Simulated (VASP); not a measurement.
# CdSe in VASP: single point with PBE

Aim: the single point of CdSe with PBE.

Everything below comes from runs of VASP 6.6.1. Logs are shortened: lines on timing, memory, paths and dates and some standing lists are left out, and cuts for length are marked.

### Step 1. The cell of the first run

The cell holds a slab with vacuum, 18 atoms: a = 4.382 Å, b = 6.196 Å, c = 31.526 Å, α = 90.00°, β = 90.00°, γ = 90.00°.

### Step 2. Single point, PBE, non-collinear spin, zero start, spin-orbit coupling

The input, INCAR:

```
SYSTEM = CdSe
ALGO = Normal
DIPOL = 0.5 0.5 0.500
EDIFF = 1E-6
ENCUT = 400
GGA = PE
GGA_COMPAT = .False.
IDIPOL = 3
ISIF = 2
ISMEAR = 0
LASPH = .True.
LCHARG = .True.
LDIPOL = .True.
LORBIT = 11
LORBMOM = .True.
LREAL = .False.
LSORBIT = .True.
LUSENCCL = .False.
LVACPOTAV = .True.
LVHAR = .True.
LWAVE = .False.
MAGMOM = 0 0 0 0 0 0 0 0 0 0 0 0 0 0 0 0 0 0 0 0 0 0 0 0 0 0 0 0 0 0 0 0 0 0 0 0 0 0 0 0 0 0 0 0 0 0 0 0 0 0 0 0 0 0
NBANDS = 190
NELM = 200
NELMDL = -8
PREC = Accurate
SIGMA = 0.03
```

The input, KPOINTS:

```
k-points
0
Gamma
  6 4 1
  0 0 0
```

The input, POSCAR:

```
CdSe
1.0
    4.3815181346      0.0000000000      0.0000000000
    0.0000000000      6.1964023198      0.0000000000
    0.0000000000      0.0000000000     31.5260668499
Cd Se
9 9
Direct
    0.0000000000      0.0599166586      0.2386613837
    0.5000000000      0.4870927102      0.2877510005
    0.0000000000     -0.0081036085      0.3625731107
    0.5000000000      0.4888531325      0.4299037653
    0.0000000000     -0.0081864445      0.5000003348
    0.5000000000      0.4888525045      0.5700969296
    0.0000000000     -0.0081046946      0.6374273930
    0.5000000000      0.4870933692      0.7122498755
    0.0000000000      0.0599154611      0.7613395057
    0.5000000000      0.2593608839      0.2163451093
    0.0000000000      0.7383293554      0.2929577718
    0.5000000000      0.2436341276      0.3598502583
    0.0000000000      0.7392517069      0.4310235070
    0.5000000000      0.2415196386      0.5000003273
    0.0000000000      0.7392506406      0.5689769764
    0.5000000000      0.2436341565      0.6401509332
    0.0000000000      0.7383297636      0.7070426769
    0.5000000000      0.2593606385      0.7836555850
```

Potentials or basis: VASP PAW PBE potentials, release 64 (Cd, Se).

Command:

```bash
$ cat potpaw_PBE.64/Cd/POTCAR potpaw_PBE.64/Se/POTCAR > POTCAR
$ mpirun -np 1 vasp_ncl > vasp.out
```

OUTCAR:

```text
SYSTEM = CdSe
   EDIFF = 1E-6
   ENCUT = 400
   GGA = PE
   ISIF = 2
   ISMEAR = 0
   LASPH = .True.
   LORBIT = 11
   LREAL = .False.
   LSORBIT = .True.
   NELM = 200
   NELMDL = -8
   PREC = Accurate

 ion  position               nearest neighbor table
   1  0.000  0.060  0.239-  10 2.61  10 2.61  11 2.63   2 3.77   2 3.77
   2  0.500  0.487  0.288-  10 2.66  11 2.69  11 2.69  12 2.73   1 3.77   1 3.77
   3  0.000  0.992  0.363-  13 2.67  12 2.69  12 2.69  11 2.70
   4  0.500  0.489  0.430-  12 2.68  13 2.68  13 2.68  14 2.69
   5  0.000  0.992  0.500-  15 2.68  13 2.68  14 2.68  14 2.68
   6  0.500  0.489  0.570-  16 2.68  15 2.68  15 2.68  14 2.69
   7  0.000  0.992  0.637-  15 2.67  16 2.69  16 2.69  17 2.70
   8  0.500  0.487  0.712-  18 2.66  17 2.69  17 2.69  16 2.73   9 3.77   9 3.77
   9  0.000  0.060  0.761-  18 2.61  18 2.61  17 2.63   8 3.77   8 3.77
  10  0.500  0.259  0.216-   1 2.61   1 2.61   2 2.66
  11  0.000  0.738  0.293-   1 2.63   2 2.69   2 2.69   3 2.70
  12  0.500  0.244  0.360-   4 2.68   3 2.69   3 2.69   2 2.73
  13  0.000  0.739  0.431-   3 2.67   5 2.68   4 2.68   4 2.68
  14  0.500  0.242  0.500-   5 2.68   5 2.68   6 2.69   4 2.69
  15  0.000  0.739  0.569-   7 2.67   5 2.68   6 2.68   6 2.68
  16  0.500  0.244  0.640-   6 2.68   7 2.69   7 2.69   8 2.73
  17  0.000  0.738  0.707-   9 2.63   8 2.69   8 2.69   7 2.70
  18  0.500  0.259  0.784-   9 2.61   9 2.61   8 2.66

  LATTYP: Found a simple orthorhombic cell.
 ALAT       =     4.3815181346
 B/A-ratio  =     1.4142135510
 C/A-ratio  =     7.1952382442

  Lattice vectors:

 A1 = (   4.3815181346,   0.0000000000,   0.0000000000)
 A2 = (   0.0000000000,   6.1964023198,   0.0000000000)
 A3 = (   0.0000000000,   0.0000000000,  31.5260668499)

Analysis of symmetry for initial positions (statically):
=====================================================================
 Subroutine PRICEL returns:
 Original cell was already a primitive cell.

 Routine SETGRP: Setting up the symmetry group for a
 simple orthorhombic supercell.

 Subroutine GETGRP returns: Found  4 space group operations
 (whereof  4 operations were pure point group operations)
 out of a pool of  8 trial point group operations.

The static configuration has the point symmetry C_2v.

Analysis of symmetry for dynamics (positions and initial velocities):
=====================================================================
 Subroutine PRICEL returns:
 Original cell was already a primitive cell.

 Routine SETGRP: Setting up the symmetry group for a
 simple orthorhombic supercell.

 Subroutine GETGRP returns: Found  4 space group operations
 (whereof  4 operations were pure point group operations)
 out of a pool of  8 trial point group operations.

The dynamic configuration has the point symmetry C_2v.

Analysis of structural, dynamic, and magnetic symmetry:
=====================================================================
 Subroutine PRICEL returns:
 Original cell was already a primitive cell.

 Routine SETGRP: Setting up the symmetry group for a
 simple orthorhombic supercell.

 Subroutine GETGRP returns: Found  4 space group operations
 (whereof  4 operations were pure point group operations)
 out of a pool of  8 trial point group operations.

The overall configuration has the point symmetry C_2v.

 Subroutine INISYM returns: Found  4 space group operations
 (whereof  4 operations are pure point group operations),
 and found     1 'primitive' translations

----------------------------------------------------------------------------------------

                                     Primitive cell

  volume of cell :     855.9217

  direct lattice vectors                    reciprocal lattice vectors
     4.381518135  0.000000000  0.000000000     0.228231396  0.000000000  0.000000000
     0.000000000  6.196402320  0.000000000     0.000000000  0.161383969  0.000000000
     0.000000000  0.000000000 31.526066850     0.000000000  0.000000000  0.031719783

  length of vectors
     4.381518135  6.196402320 31.526066850     0.228231396  0.161383969  0.031719783

  position of ions in fractional coordinates (direct lattice)
     0.000000000  0.059916659  0.238661384
     0.500000000  0.487092710  0.287751001
     0.000000000  0.991896391  0.362573111
     0.500000000  0.488853132  0.429903765
     0.000000000  0.991813556  0.500000335
     0.500000000  0.488852505  0.570096930
[... 10 lines left out ...]
     0.000000000  0.738329764  0.707042677
[... 2991 lines left out ...]
  energy-cutoff  :      400.00
  volume of cell :      855.92
      direct lattice vectors                 reciprocal lattice vectors
     4.381518135  0.000000000  0.000000000     0.228231396  0.000000000  0.000000000
     0.000000000  6.196402320  0.000000000     0.000000000  0.161383969  0.000000000
     0.000000000  0.000000000 31.526066850     0.000000000  0.000000000  0.031719783

 POSITION                                       TOTAL-FORCE (eV/Angst)
 -----------------------------------------------------------------------------------
      0.00000      0.37127      7.52405         0.000000     -0.012646     -0.003603
      2.19076      3.01822      9.07166        -0.000000     -0.003742     -0.001402
      0.00000      6.14619     11.43050         0.000000      0.006431     -0.002864
      2.19076      3.02913     13.55317         0.000000      0.001719      0.000342
      0.00000      6.14568     15.76304         0.000000      0.003031      0.000000
      2.19076      3.02913     17.97291         0.000000      0.001719     -0.000342
[... 10 lines left out ...]
      0.00000      4.57499     22.29027         0.000000     -0.004969     -0.005801
      2.19076      1.60710     24.70558         0.000000      0.016300      0.037238
 -----------------------------------------------------------------------------------
    total drift:                                0.000000      0.000698     -0.144907

  FREE ENERGIE OF THE ION-ELECTRON SYSTEM (eV)
  ---------------------------------------------------
  free  energy   TOTEN  =       -49.0002463705 eV

  energy  without entropy=      -49.0002463705  energy(sigma->0) =      -49.00024637

 vacuum level on the upper side and lower side of the slab         3.870         3.878

 orbital moment (x)

 # of ion     p       d       tot
 ----------------------------------------
  1         0.000   0.000   0.000
  2         0.000   0.000   0.000
  3        -0.000   0.000  -0.000
  4         0.000  -0.000   0.000
  5         0.000   0.000   0.000
  6        -0.000   0.000  -0.000
[... 10 lines left out ...]
 17         0.000  -0.000   0.000
 18        -0.000   0.000  -0.000
 ----------------------------------------
            0.000   0.000   0.000

 orbital moment (y)

 # of ion     p       d       tot
 ----------------------------------------
  1         0.000  -0.000  -0.000
  2         0.000  -0.000  -0.000
  3         0.000  -0.000  -0.000
  4        -0.000   0.000   0.000
  5         0.000   0.000   0.000
  6         0.000  -0.000  -0.000
[... 10 lines left out ...]
 17         0.000  -0.000  -0.000
 18        -0.000  -0.000  -0.000
 ----------------------------------------
           -0.000  -0.000  -0.000

 orbital moment (z)

 # of ion     p       d       tot
 ----------------------------------------
  1         0.000  -0.000  -0.000
  2         0.000  -0.000  -0.000
  3         0.000  -0.000  -0.000
  4         0.000   0.000   0.000
  5         0.000  -0.000  -0.000
  6         0.000   0.000   0.000
[... 10 lines left out ...]
 17         0.000   0.000   0.000
 18         0.000  -0.000  -0.000
 ----------------------------------------
           -0.000  -0.000  -0.000

 Spin-Orbit-Coupling matrix elements

 Ion:    1  E_soc:     -0.0571353
 l=   1
     0.0000000    -0.0022732    -0.0029009
    -0.0022732     0.0000000    -0.0026744
    -0.0029009    -0.0026744     0.0000000
 l=   2
     0.0000000    -0.0013909     0.0000000    -0.0013751    -0.0055425
    -0.0013909     0.0000000    -0.0041473    -0.0013826    -0.0013674
     0.0000000    -0.0041473     0.0000000    -0.0041252     0.0000000
    -0.0013751    -0.0013826    -0.0041252     0.0000000    -0.0013880
    -0.0055425    -0.0013674     0.0000000    -0.0013880     0.0000000
 l=   3
     0.0000000     0.0000000     0.0000000     0.0000000     0.0000000     0.0000000     0.0000000
     0.0000000     0.0000000     0.0000000     0.0000000     0.0000000     0.0000000     0.0000000
     0.0000000     0.0000000     0.0000000     0.0000000     0.0000000     0.0000000     0.0000000
     0.0000000     0.0000000     0.0000000     0.0000000     0.0000000     0.0000000     0.0000000
[... 329 lines left out ...]
 l=   2
     0.0000000    -0.0000014     0.0000000    -0.0000005    -0.0000052
    -0.0000014     0.0000000    -0.0000007     0.0000008     0.0000001
     0.0000000    -0.0000007     0.0000000    -0.0000008     0.0000000
    -0.0000005     0.0000008    -0.0000008     0.0000000    -0.0000013
    -0.0000052     0.0000001     0.0000000    -0.0000013     0.0000000
 l=   3
     0.0000000     0.0000000     0.0000000     0.0000000     0.0000000     0.0000000     0.0000000
     0.0000000     0.0000000     0.0000000     0.0000000     0.0000000     0.0000000     0.0000000
     0.0000000     0.0000000     0.0000000     0.0000000     0.0000000     0.0000000     0.0000000
     0.0000000     0.0000000     0.0000000     0.0000000     0.0000000     0.0000000     0.0000000
     0.0000000     0.0000000     0.0000000     0.0000000     0.0000000     0.0000000     0.0000000
     0.0000000     0.0000000     0.0000000     0.0000000     0.0000000     0.0000000     0.0000000
     0.0000000     0.0000000     0.0000000     0.0000000     0.0000000     0.0000000     0.0000000

 total charge

# of ion       s       p       d       tot
------------------------------------------
    1        0.479   0.265   9.540  10.283
    2        0.439   0.285   9.548  10.272
    3        0.438   0.286   9.550  10.273
    4        0.437   0.285   9.550  10.272
    5        0.438   0.287   9.550  10.276
    6        0.437   0.285   9.550  10.272
[... 10 lines left out ...]
   17        1.447   2.368   0.019   3.835
   18        1.462   2.323   0.019   3.803
--------------------------------------------------
tot         17.071  23.741  86.097 126.909

 magnetization (x)

# of ion       s       p       d       tot
------------------------------------------
    1        0.000  -0.000  -0.000   0.000
    2       -0.000  -0.000  -0.000  -0.000
    3       -0.000  -0.000  -0.000  -0.000
    4       -0.000  -0.000   0.000   0.000
    5        0.000   0.000   0.000   0.000
    6        0.000   0.000  -0.000  -0.000
[... 10 lines left out ...]
   17       -0.000  -0.000  -0.000  -0.000
   18       -0.000   0.000  -0.000   0.000
--------------------------------------------------
tot          0.000   0.000  -0.000  -0.000

 magnetization (y)

# of ion       s       p       d       tot
------------------------------------------
    1        0.000   0.000   0.000   0.000
    2       -0.000   0.000   0.000  -0.000
    3        0.000  -0.000  -0.000   0.000
    4       -0.000   0.000   0.000  -0.000
    5        0.000   0.000   0.000   0.000
    6        0.000   0.000  -0.000   0.000
[... 10 lines left out ...]
   17        0.000   0.000   0.000   0.000
   18        0.000   0.000   0.000   0.000
--------------------------------------------------
tot          0.000   0.000   0.000   0.000

 magnetization (z)

# of ion       s       p       d       tot
------------------------------------------
    1        0.000   0.000   0.000   0.000
    2        0.000   0.000   0.000   0.000
    3        0.000   0.000   0.000   0.000
    4       -0.000   0.000  -0.000  -0.000
    5        0.000   0.000   0.000   0.000
    6       -0.000   0.000  -0.000  -0.000
[... 10 lines left out ...]
   17        0.000   0.000   0.000   0.000
   18       -0.000   0.000   0.000   0.000
--------------------------------------------------
tot          0.000   0.000  -0.000   0.000
```

Run time: 15 min. Hardware: 1 × NVIDIA H100 80GB with 1 thread of AMD EPYC 7R13 (Zen 3), shared host; peak memory 3.6 GiB.

Results:

```yaml
Free_energy: -49.0002 eV
Largest_force: 0.041 eV/Å
Net_moment: 0.00 μB per cell
Valence_electrons_inside_the_program's_atomic_spheres: Cd 10.28, 10.27 (each value once); Se 3.80, 3.83 (each value once)
```

Forces in eV/Å, atoms in the order of the input:
```
Cd   0.000 -0.013 -0.004
Cd   0.000 -0.004 -0.001
Cd   0.000  0.006 -0.003
Cd   0.000  0.002  0.000
Cd   0.000  0.003  0.000
Cd   0.000  0.002  0.000
Cd   0.000  0.006  0.003
Cd   0.000 -0.004  0.001
Cd   0.000 -0.013  0.004
Se   0.000  0.016 -0.037
Se   0.000 -0.005  0.006
Se   0.000 -0.002 -0.012
Se   0.000 -0.004  0.002
Se   0.000  0.002  0.000
Se   0.000 -0.004 -0.002
Se   0.000 -0.002  0.012
Se   0.000 -0.005 -0.006
Se   0.000  0.016  0.037
```

Moments on the atoms (μB; x, y, z):
```
Cd  0.00 0.00 0.00
Cd  0.00 0.00 0.00
Cd  0.00 0.00 0.00
Cd  0.00 0.00 0.00
Cd  0.00 0.00 0.00
Cd  0.00 0.00 0.00
Cd  0.00 0.00 0.00
Cd  0.00 0.00 0.00
Cd  0.00 0.00 0.00
Se  0.00 0.00 0.00
Se  0.00 0.00 0.00
Se  0.00 0.00 0.00
Se  0.00 0.00 0.00
Se  0.00 0.00 0.00
Se  0.00 0.00 0.00
Se  0.00 0.00 0.00
Se  0.00 0.00 0.00
Se  0.00 0.00 0.00
```
